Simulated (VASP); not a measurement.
# Al2O3 (Pnnm) in VASP: settings compared

Al2O3 is run at these levels: PBEsol, PBE; tasks: relaxation of cell and atoms, single point.

Everything below comes from runs of VASP 6.6.1. Logs are shortened: lines on timing, memory, paths and dates and some standing lists are left out, and cuts for length are marked.

## (1) The cell of the first run

Symmetry: Pnnm, No. 58, orthorhombic system. Conventional cell: a = 4.614 Å, b = 9.563 Å, c = 3.120 Å, α = 90.00°, β = 90.00°, γ = 90.00°. Within 2.2 Å of Al (site symmetry m) lie 4 O at 1.68 to 1.82 Å. O (site symmetry 2/m) has 2 Al at 1.68 Å within 2.2 Å. Within 2.4 Å of O (site symmetry m) lie 3 Al at 1.82 Å.

## (2) Relaxation of cell and atoms, PBEsol

INCAR

```
ALGO = All ; EDIFF = 1E-7
EDIFFG = -0.01 ; ENCUT = 800
GGA = PS ; GGA_COMPAT = False
IBRION = 2 ; ISEARCH = 1
ISIF = 3 ; ISMEAR = -1
KPAR = 4 ; LASPH = True
LCHARG = False ; LREAL = False
LWAVE = False ; NELM = 300
NELMIN = 4 ; NSW = 60
PREC = Accurate ; SIGMA = 0.05
```

KPOINTS

```
k-points
0
Gamma
  6 3 9
```

POSCAR

```
Al2O3
1.0
    4.6137770000      0.0000000000      0.0000000000
    0.0000000000      9.5632790000      0.0000000000
    0.0000000000      0.0000000000      3.1198620000
Al O
4 6
Direct
    0.9829750000      0.8245730000      0.0000000000
    0.0170250000      0.1754270000      0.0000000000
    0.4829750000      0.6754270000      0.5000000000
    0.5170250000      0.3245730000      0.5000000000
    0.5000000000      0.5000000000      0.5000000000
    0.1236350000      0.7530500000      0.5000000000
    0.3763650000      0.2530500000      0.0000000000
    0.6236350000      0.7469500000      0.0000000000
    0.0000000000      0.0000000000      0.0000000000
    0.8763650000      0.2469500000      0.5000000000
```

Potentials or basis: VASP PAW PBE potentials, release 64 (Al, O).

Launch:

```
$ cat potpaw_PBE.64/Al/POTCAR potpaw_PBE.64/O/POTCAR > POTCAR
$ mpirun -np 4 vasp_std > vasp.out
```

OUTCAR:

```text
EDIFF = 1E-7
   EDIFFG = -0.01
   ENCUT = 800
   GGA = PS
   IBRION = 2
   ISIF = 3
   ISMEAR = -1
   LASPH = True
   LREAL = False
   NELM = 300
   NELMIN = 4
   NSW = 60
   PREC = Accurate

 ion  position               nearest neighbor table
   1  0.983  0.825  0.000-   9 1.68   8 1.82   6 1.82   6 1.82   3 3.13   3 3.13   3 3.13   3 3.13
                             2 3.36
   2  0.017  0.175  0.000-   9 1.68   7 1.82  10 1.82  10 1.82   4 3.13   4 3.13   4 3.13   4 3.13
                             1 3.36
   3  0.483  0.675  0.500-   5 1.68   6 1.82   8 1.82   8 1.82   1 3.13   1 3.13   1 3.13   1 3.13
                             4 3.36
   4  0.517  0.325  0.500-   5 1.68  10 1.82   7 1.82   7 1.82   2 3.13   2 3.13   2 3.13   2 3.13
                             3 3.36
   5  0.500  0.500  0.500-   3 1.68   4 1.68
   6  0.124  0.753  0.500-   3 1.82   1 1.82   1 1.82
   7  0.376  0.253  0.000-   2 1.82   4 1.82   4 1.82
   8  0.624  0.747  0.000-   1 1.82   3 1.82   3 1.82
   9  0.000  0.000  0.000-   1 1.68   2 1.68
  10  0.876  0.247  0.500-   4 1.82   2 1.82   2 1.82

  LATTYP: Found a simple orthorhombic cell.
 ALAT       =     3.1198620000
 B/A-ratio  =     1.4788400897
 C/A-ratio  =     3.0652891057

  Lattice vectors:

 A1 = (   0.0000000000,   0.0000000000,   3.1198620000)
 A2 = (   4.6137770000,   0.0000000000,   0.0000000000)
 A3 = (   0.0000000000,   9.5632790000,   0.0000000000)

Analysis of symmetry for initial positions (statically):
=====================================================================
 Subroutine PRICEL returns:
 Original cell was already a primitive cell.

 Routine SETGRP: Setting up the symmetry group for a
 simple orthorhombic supercell.

 Subroutine GETGRP returns: Found  8 space group operations
 (whereof  4 operations were pure point group operations)
 out of a pool of  8 trial point group operations.

The static configuration has the point symmetry C_2h.
 The point group associated with its full space group is D_2h.

Analysis of symmetry for dynamics (positions and initial velocities):
=====================================================================
 Subroutine PRICEL returns:
 Original cell was already a primitive cell.

 Routine SETGRP: Setting up the symmetry group for a
 simple orthorhombic supercell.

 Subroutine GETGRP returns: Found  8 space group operations
 (whereof  4 operations were pure point group operations)
 out of a pool of  8 trial point group operations.

The dynamic configuration has the point symmetry C_2h.
 The point group associated with its full space group is D_2h.

 Subroutine INISYM returns: Found  8 space group operations
 (whereof  4 operations are pure point group operations),
 and found     1 'primitive' translations

----------------------------------------------------------------------------------------

                                     Primitive cell

  volume of cell :     137.6572

  direct lattice vectors                    reciprocal lattice vectors
     4.613777000  0.000000000  0.000000000     0.216742162  0.000000000  0.000000000
     0.000000000  9.563279000  0.000000000     0.000000000  0.104566645  0.000000000
     0.000000000  0.000000000  3.119862000     0.000000000  0.000000000  0.320526998

  length of vectors
     4.613777000  9.563279000  3.119862000     0.216742162  0.104566645  0.320526998

  position of ions in fractional coordinates (direct lattice)
     0.982975000  0.824573000  0.000000000
     0.017025000  0.175427000  0.000000000
     0.482975000  0.675427000  0.500000000
     0.517025000  0.324573000  0.500000000
     0.500000000  0.500000000  0.500000000
     0.123635000  0.753050000  0.500000000
     0.376365000  0.253050000  0.000000000
     0.623635000  0.746950000  0.000000000
     0.000000000  0.000000000  0.000000000
     0.876365000  0.246950000  0.500000000

  ion indices of the primitive-cell ions
   primitive index   ion index
                 1           1
                 2           2
                 3           3
                 4           4
                 5           5
                 6           6
                 7           7
                 8           8
                 9           9
                10          10

----------------------------------------------------------------------------------------

 KPOINTS: k-points

Automatic generation of k-mesh.
 Grid dimensions read from file:
 generate k-points for:    6    3    9

 Generating k-lattice:

  Cartesian coordinates                     Fractional coordinates (reciprocal lattice)
     0.036123694  0.000000000  0.000000000     0.166666667  0.000000000  0.000000000
     0.000000000  0.034855548  0.000000000     0.000000000  0.333333333  0.000000000
     0.000000000  0.000000000  0.035614111     0.000000000  0.000000000  0.111111111

  Length of vectors
     0.036123694  0.034855548  0.035614111

  Shift w.r.t. Gamma in fractional coordinates (k-lattice)
     0.000000000  0.000000000  0.000000000

 Subroutine IBZKPT returns following result:
 ===========================================

 Found     40 irreducible k-points:

 Following reciprocal coordinates:
            Coordinates               Weight
  0.000000  0.000000  0.000000      1.000000
  0.166667  0.000000  0.000000      2.000000
  0.333333  0.000000  0.000000      2.000000
  0.500000  0.000000  0.000000      1.000000
  0.000000  0.333333  0.000000      2.000000
  0.166667  0.333333  0.000000      4.000000
[... 16 lines left out ...]
  0.333333  0.333333  0.222222      8.000000
  0.500000  0.333333  0.222222      4.000000
 [... further k-points ...]
   k-points           NKPTS =     40   k-points in BZ     NKDIM =     40   number of bands    NBANDS=     30
   number of dos      NEDOS =    301   number of ions     NIONS =     10
   total plane-waves  NPLWV = 129600
   dimension x,y,z NGX =    48 NGY =   90 NGZ =   30
   dimension x,y,z NGXF=    96 NGYF=  180 NGZF=   60
   ions per type =               4   6
   NGX,Y,Z   is equivalent  to a cutoff of  17.30, 15.65, 15.99 a.u.
   NGXF,Y,Z  is equivalent  to a cutoff of  34.59, 31.29, 31.97 a.u.
 SYSTEM =  unknown system
   PREC   = accura    normal or accurate (medium, high low for compatibility)
   ISTART =      0    job   : 0-new  1-cont  2-samecut
   ICHARG =      2    charge: 1-file 2-atom 10-const
   ISPIN  =      1    spin polarized calculation?
   LNONCOLLINEAR =      F non collinear calculations
   LSORBIT =      F    spin-orbit coupling
   LASPH  =      T    aspherical Exc in radial PAW
   ENCUT  =  800.0 eV  58.80 Ry    7.67 a.u.  10.64 22.06  7.20*2*pi/ulx,y,z
   NELM   =    300;   NELMIN=  4; NELMDL= -5     # of ELM steps
   EDIFF  = 0.1E-06   stopping-criterion for ELM
   LREAL  =      F    real-space projection
   EDIFFG = -.1E-01   stopping-criterion for IOM
   NSW    =     60    number of steps for IOM
   IBRION =      2    ionic relax: 0-MD 1-quasi-New 2-CG
   NFREE  =      1    steps in history (QN), initial steepest desc. (CG)
   ISIF   =      3    stress and relaxation
   ISYM   =      2    0-nonsym 1-usesym 2-fastsym
   POTIM  = 0.5000    time-step for ionic-motion
   TEBEG  =    0.0;   TEEND  =   0.0 temperature during run
   PSTRESS=    0.0 pullay stress
   NELECT =      48.0000    total number of electrons
   NUPDOWN=      -1.0000    fix difference up-down
   EMIN   =  10.00;   EMAX   =-10.00  energy-range for DOS
   EFERMI =   0.00;   METHOD = LEGACY
   ISMEAR =    -1;   SIGMA  =   0.05  broadening in eV -4-tet -1-fermi 0-gaus
   EFERMI_NEDOS =   21; number of points for ismear=-14 and -15
   IALGO  =     58    algorithm
   IMIX   =      4    mixing-type and parameters
     AMIX     =   0.40;   BMIX     =  1.00
     AMIX_MAG =   1.60;   BMIX_MAG =  1.00
  volume/ion in A,a.u.               =      13.77        92.90
  Fermi-wavevector in a.u.,A,eV,Ry     =   1.152274  2.177482 18.064926  1.327735
  Thomas-Fermi vector in A             =   2.288926
   LORBIT       =      0    0 simple, 1 ext, 2 COOP (PROOUT), +10 PAW based schemes
   GGA     = PS    functional components
   LHFCALC =     F    Hartree Fock is set to
   AEXX    =    0.0000 exact exchange contribution
   IVDW    =     0    specifies the selected vdW correction
   LEPSILON=     F    determine dielectric tensor
   LRPA    =     F    only Hartree local field effects (RPA)
 conjugate gradient relaxation of ions
 non-spin polarized calculation
  energy-cutoff  :      800.00
  volume of cell :      137.66
 maximum number of plane-waves:      7105
 NGX is ok and might be reduce to    48

--------------------------------------- Ionic step        1  -------------------------------------------

 number of electron      47.9999997 magnetization

 Free energy of the ion-electron system (eV)
  ---------------------------------------------------
  ext. energy  EPLUGINS =         0.00000000
  ---------------------------------------------------
  free energy    TOTEN  =       -76.83260257 eV

  energy without entropy =      -76.83260257  energy(sigma->0) =      -76.83260257

------------------------ aborting loop because EDIFF is reached ----------------------------------------

  FORCE on cell =-STRESS in cart. coord.  units (eV):
  Direction    XX          YY          ZZ          XY          YZ          ZX
  --------------------------------------------------------------------------------------
  -------------------------------------------------------------------------------------
  Total       -0.9978939     -0.3199600     -4.9680837      0.0000000      0.0000000      0.0000000
  in kB      -11.6143825     -3.7239816    -57.8230070      0.0000000      0.0000000      0.0000000
  external PRESSURE =     -24.3871237 kB  Pullay stress =       0.0000000 kB
[... 113 lines left out ...]
  FREE ENERGIE OF THE ION-ELECTRON SYSTEM (eV)
  ---------------------------------------------------
  free  energy   TOTEN  =       -76.8827646841 eV

  energy  without entropy=      -76.8827646840  energy(sigma->0) =      -76.88276468

[... ionic steps 4 to 44 ...]

--------------------------------------- Ionic step       45  -------------------------------------------

 number of electron      48.0000002 magnetization

------------------------ aborting loop because EDIFF is reached ----------------------------------------
[... 83 lines left out ...]
--------------------------------------- Ionic step       47  -------------------------------------------

 number of electron      48.0000002 magnetization

 Free energy of the ion-electron system (eV)
  ---------------------------------------------------
  ext. energy  EPLUGINS =         0.00000000
  ---------------------------------------------------
  free energy    TOTEN  =       -77.02590847 eV

  energy without entropy =      -77.02590847  energy(sigma->0) =      -77.02590847

 E-fermi :   3.0913     XC(G=0):  -8.9972

 val. band max:        1.9866125114   @ k =   0.0000   0.0000   0.0000
 cond. band min:       5.3812513926   @ k =   0.0000   0.0000   0.0000
 fundamental gap:      3.3946388812
 Fermi energy:         3.0912551622

 k-point     1 :       0.0000    0.0000    0.0000
  band No.  band energies     occupation
      1     -17.1235      2.00000
      2     -17.0481      2.00000
      3     -15.8736      2.00000
      4     -15.8550      2.00000
      5     -14.4601      2.00000
      6     -14.3257      2.00000
[... 781 lines left out ...]
     29      10.1394      0.00000
     30      10.1394      0.00000

 [... further k-points ...]
[... 5 lines left out ...]
  --------------------------------------------------------------------------------------
  -------------------------------------------------------------------------------------
  Total        0.0665315     -0.0018220     -0.0040595     -0.0000000      0.0000000      0.0000000
  in kB        0.7824320     -0.0214275     -0.0477415     -0.0000000      0.0000000      0.0000000
  external PRESSURE =       0.2377543 kB  Pullay stress =       0.0000000 kB
[... 25 lines left out ...]
  FREE ENERGIE OF THE ION-ELECTRON SYSTEM (eV)
  ---------------------------------------------------
  free  energy   TOTEN  =       -77.0259084737 eV

  energy  without entropy=      -77.0259084736  energy(sigma->0) =      -77.02590847

 reached required accuracy - stopping structural energy minimisation
```

Run time: 26 min. Hardware: 4 MPI ranks of Intel Xeon 6975P-C (Granite Rapids), shared host; peak memory 0.78 GiB.

Results:

| Item | Value |
| --- | --- |
| Free energy | -77.0259 eV |
| Relaxed volume | 13.62 Å³/atom |
| Relaxed cell | a = 4.682 Å, b = 9.680 Å, c = 3.006 Å, α = 90.00°, β = 90.00°, γ = 90.00° |
| Space group after relaxing (to 0.1 Å) | Pnnm (No. 58) |
| Energy gained by relaxing | 19.3 meV/atom |
| Ionic steps | 47 |
| Pressure after relaxing | 0.0 GPa |
| Largest force after relaxing | 0.010 eV/Å |
| Band gap on the k mesh | 3.39 eV |

Forces on the atoms (eV/Å):
```
Al   0.006  0.004  0.000
Al  -0.006 -0.004  0.000
Al   0.006 -0.004  0.000
Al  -0.006  0.004  0.000
O    0.000  0.000  0.000
O    0.006  0.007  0.000
O   -0.006  0.007  0.000
O    0.006 -0.007  0.000
O    0.000  0.000  0.000
O   -0.006 -0.007  0.000
```

The path:
```tsv
step	energy change (eV)	largest force (eV/Å)	pressure (GPa)	volume (Å³)
1	0.0000	0.1719	-2.44	137.66
3	-0.0502	0.2549	0.73	134.54
5	-0.0719	0.2799	0.99	134.59
7	-0.0802	0.0983	-0.10	135.44
9	-0.0886	0.2047	-0.11	135.78
11	-0.0952	0.0770	-0.03	135.84
13	-0.0958	0.0693	0.01	135.86
15	-0.0969	0.1828	-0.12	135.89
17	-0.0973	0.1495	-0.09	135.88
19	-0.1004	0.1327	0.03	135.81
21	-0.1085	0.1181	0.50	135.52
23	-0.1100	0.1562	0.79	135.33
25	-0.1157	0.1373	0.45	135.72
27	-0.1216	0.2232	-0.24	136.52
29	-0.1328	0.2073	-0.65	137.07
31	-0.1590	0.1926	0.80	136.47
33	-0.1637	0.2146	0.93	136.44
35	-0.1821	0.1952	-0.32	137.15
37	-0.1874	0.0845	-0.30	137.02
39	-0.1904	0.1139	0.18	136.31
41	-0.1927	0.0682	0.14	136.22
43	-0.1932	0.0266	-0.10	136.37
45	-0.1933	0.0133	-0.02	136.28
47	-0.1933	0.0096	0.02	136.24
```

Final structure:
```yaml
crystal:
  lattice:
    - [4.68231, 0.00000, 0.00000]
    - [0.00000, 9.68009, 0.00000]
    - [0.00000, 0.00000, 3.00575]
  atoms:
    - { symbol: Al, position: [0.06201, 0.82911, 0.00000] }
    - { symbol: Al, position: [0.93799, 0.17089, 0.00000] }
    - { symbol: Al, position: [0.56201, 0.67089, 0.50000] }
    - { symbol: Al, position: [0.43799, 0.32911, 0.50000] }
    - { symbol: O, position: [0.50000, 0.50000, 0.50000] }
    - { symbol: O, position: [0.23669, 0.77092, 0.50000] }
    - { symbol: O, position: [0.26331, 0.27092, 0.00000] }
    - { symbol: O, position: [0.73669, 0.72908, 0.00000] }
    - { symbol: O, position: [0.00000, 0.00000, 0.00000] }
    - { symbol: O, position: [0.76331, 0.22908, 0.50000] }
```

Caveat: the PAW data sets were made with another functional, which shifts forces and pressure a little.

## (3) Single point, PBE

INCAR

```
SYSTEM = Al2O3
PREC = Accurate
ENCUT = 520
EDIFF = 1E-6
ISMEAR = -1
SIGMA = 0.05
LREAL = .FALSE.
LASPH = .TRUE.
NELM = 100
ALGO = Normal
ISIF = 2
LWAVE = .FALSE.
LCHARG = .TRUE.
GGA = PE
LELF = .TRUE.
LVHAR = .TRUE.
NBANDS = 35
```

KPOINTS

```
Automatic mesh
0
G
  10 5 15
  0 0 0
```

POSCAR is that of step 2.

Potentials or basis: VASP PAW PBE potentials, release 64 (Al, O).

Launch:

```
$ cat potpaw_PBE.64/Al/POTCAR potpaw_PBE.64/O/POTCAR > POTCAR
$ mpirun -np 1 vasp_std > vasp.out
```

It took 5.6 min on 1 thread of AMD EPYC 9R45 (Zen 5), shared host; peak memory 0.54 GiB.

The run converged. Its results:

| Property | Result |
| --- | --- |
| Free energy | -73.8533 eV |
| Pressure | -0.1 GPa |
| Largest force | 0.191 eV/Å |
| Band gap on the k mesh | 3.51 eV |

Forces in eV/Å, atoms in the order of the input:
```
Al  -0.054 -0.053  0.000
Al   0.054  0.053  0.000
Al  -0.054  0.053  0.000
Al   0.054 -0.053  0.000
O    0.000  0.000  0.000
O    0.157 -0.108  0.000
O   -0.157 -0.108  0.000
O    0.157  0.108  0.000
O    0.000  0.000  0.000
O   -0.157  0.108  0.000
```

Stress tensor (GPa, compression positive):
```
 1.15  0.00  0.00
 0.00  1.81  0.00
 0.00  0.00 -3.13
```

Levels at points of the mesh, in eV from the valence-band top:
```tsv
k point	band 20	band 21	band 22	band 23	band 24	band 25	band 26	band 27	band 28	band 29
(0.00, 0.00, 0.00)	-1.31	-1.04	-0.53	-0.06	0.00	3.51	5.05	6.14	6.88	7.06
(0.50, 0.00, 0.00)	-2.27	-0.88	-0.88	-0.02	-0.02	6.00	6.00	6.52	6.52	7.93
```
